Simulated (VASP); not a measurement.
A run of VASP 6.6.1 is set up as follows.

The input INCAR:

```
SYSTEM = Pt12Cl
PREC     = Accurate       ! precision mode
ENCUT    = 520            ! plane-wave cutoff, eV
EDIFF    = 1E-6           ! SCF threshold, eV
ISMEAR   = 0              ! smearing method
SIGMA    = 0.1            ! smearing width, eV
LREAL    = .False.        ! projectors in reciprocal space
LASPH    = .True.         ! aspherical terms in the spheres
NELM     = 80             ! most SCF steps
ALGO     = Normal         ! electronic algorithm
ISIF     = 2              ! what is computed and relaxed
LWAVE    = .False.        ! write WAVECAR
LCHARG   = .False.        ! write CHGCAR
LDIPOL   = .True.       
IDIPOL   = 3            
DIPOL    = 0.5 0.5 0.323
GGA      = PE             ! functional
NBANDS   = 76             ! bands
```

File KPOINTS:

```
Automatic mesh
0
Gamma
  5 5 1
  0 0 0
```

Contents of POSCAR:

```
Pt12Cl
1.0
    5.6143281324      0.0000000000      0.0000000000
    0.0000000000      5.6143281324      0.0000000000
    0.0000000000      0.0000000000     19.3513900830
Pt Cl
12 1
Direct
    0.2500000000      0.2500000000      0.2067034969
    0.2500000000      0.7500000000      0.2067034969
    0.7500000000      0.2500000000      0.2067034969
    0.7500000000      0.7500000000      0.2067034969
    0.0000000000      0.0000000000      0.3062505491
    0.0000000000      0.5000000000      0.3062505491
    0.5000000000      0.0000000000      0.3062505491
    0.5000000000      0.5000000000      0.3062505491
    0.2500000000      0.2500000000      0.4057274464
    0.2500000000      0.7500000000      0.4057274464
    0.7500000000      0.2500000000      0.4057274464
    0.7500000000      0.7500000000      0.4057274464
    0.3333333333      0.3333333333      0.5191579513
```

Potentials or basis: VASP PAW PBE potentials, release 64 (Pt, Cl).

The run is started by

```bash
$ cat potpaw_PBE.64/Pt/POTCAR potpaw_PBE.64/Cl/POTCAR > POTCAR
$ mpirun -np 1 vasp_std > vasp.out
```

**Question.** What does it give for the band gap on the k mesh?

**Answer.** Zero (an odd number of electrons rules out a gap without spin polarisation).

**Question.** Estimate the largest force.

**Answer.** 0.905 eV/Å.

Forces in eV/Å, atoms in the order of the input:
```
Pt   0.000  0.000  0.050
Pt  -0.013  0.028  0.039
Pt   0.028 -0.013  0.039
Pt  -0.004 -0.004 -0.120
Pt   0.104  0.104 -0.011
Pt  -0.081  0.001 -0.236
Pt   0.001 -0.081 -0.236
Pt   0.116  0.116 -0.256
Pt  -0.344 -0.344  0.763
Pt  -0.040  0.194 -0.035
Pt   0.194 -0.040 -0.035
Pt   0.006  0.006  0.074
Cl   0.033  0.033 -0.035
```

Caveat: spin-orbit coupling is left out, which moves the levels of the heavy elements.

Timing: the PBE single point behind this (13 atoms in its input) took 19 min (wall time) on one MPI rank of Intel Xeon Platinum 8259CL (Skylake/Cascade Lake). The host was shared with other jobs, which can slow a run.
